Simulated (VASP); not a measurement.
Set up this calculation in VASP 6.6.1, as the native input.

```yaml
Task: single point
Functional: PBE
Potentials_or_basis: VASP PAW PBE potentials, release 64 (Si, Ge_d)
Cutoff: 410 eV
k_mesh: 1 × 1 × 1
Occupations: fermi-dirac, width 0.01 eV
Spin: no spin polarisation
Dipole_correction: no
Further_INCAR_settings: LREAL = Auto; ALGO = Normal; EDIFF = 1e-06; NBANDS = 88
```

The structure of Si30Ge (a cell with a defect) lies in POSCAR:

```
Si30Ge
1.0
   -5.4697269700      5.4697269700      5.4697269700
    5.4697269700     -5.4697269700      5.4697269700
    5.4697269700      5.4697269700     -5.4697269700
Si Ge
30 1
Direct
    0.0011338020     -0.0020926743      0.2515337627
    0.0017608165      0.2512031189     -0.0005037170
    0.0046493302      0.4997814408      0.7524531063
    0.0052035240      0.7514324839      0.5003317431
    0.2400995601     -0.0004652559      0.0003089545
    0.2499089595      0.2470125299      0.7490364456
    0.2503067588      0.7482590430      0.2479534210
    0.5028094110      0.0012437083      0.7529547475
    0.5034823955      0.2700461265      0.5000965846
    0.5043142130      0.4999813956      0.2709666489
    0.5025359602      0.7522357671      0.0012821691
    0.7402384860     -0.0001075018      0.5004242412
    0.7528941884      0.2476428264      0.2482206270
    0.7403115458      0.4995922244      0.0001856998
    0.7330072239      0.7291686410      0.7294650892
   -0.0073706642     -0.0025909672      0.5003565710
   -0.0042690523      0.2379344504      0.2389989539
   -0.0071200156      0.4997626359     -0.0013855105
   -0.0092508854      0.7380391864      0.7385749193
    0.2532949917      0.0070563507      0.2584212792
    0.2537380369      0.2579372656      0.0082211976
    0.2567920880      0.4995760538      0.7618408829
    0.2577273881      0.7606253611      0.5005606215
    0.4946114662      0.0017616289      0.0021798938
    0.4951378349      0.2493005491      0.7420144253
    0.4955434588      0.7417232735      0.2497236279
    0.7460926034     -0.0075312202      0.7510844707
    0.7523779877      0.2616036734      0.5002810868
    0.7528813843      0.4997140779      0.2618059215
    0.7456145840      0.7499452725     -0.0076332312
    0.2879961313      0.4987896633      0.5007960910
```

These files were run (other wordings do the same):

INCAR

```
SYSTEM = Si30Ge
PREC = Accurate
ENCUT = 410
EDIFF = 1E-6
ISMEAR = -1
SIGMA = 0.01
LREAL = Auto
LASPH = .True.
NELM = 120
ALGO = Normal
ISIF = 2
LWAVE = .False.
LCHARG = .True.
GGA = PE
LELF = .True.
LVHAR = .True.
NBANDS = 88
GGA_COMPAT = .False.
```

KPOINTS

```
regular mesh
0
Gamma
  1 1 1
  0 0 0
```

Potentials or basis: VASP PAW PBE potentials, release 64 (Si, Ge_d).

Command:

```console
$ cat potpaw_PBE.64/Si/POTCAR potpaw_PBE.64/Ge_d/POTCAR > POTCAR
$ mpirun -np 1 vasp_gam > vasp.out
```

Results of the run:

```json
{"Pressure": "-1.4 GPa", "Largest force": "0.026 eV/Å"}
```

Caveat: the k points lie up to 0.81 Å⁻¹ apart, too coarse for converged energies, forces and pressures.

Run time: 51 s on 1 thread of Intel Xeon 8481C, on a shared host, peak memory 0.5 GiB.
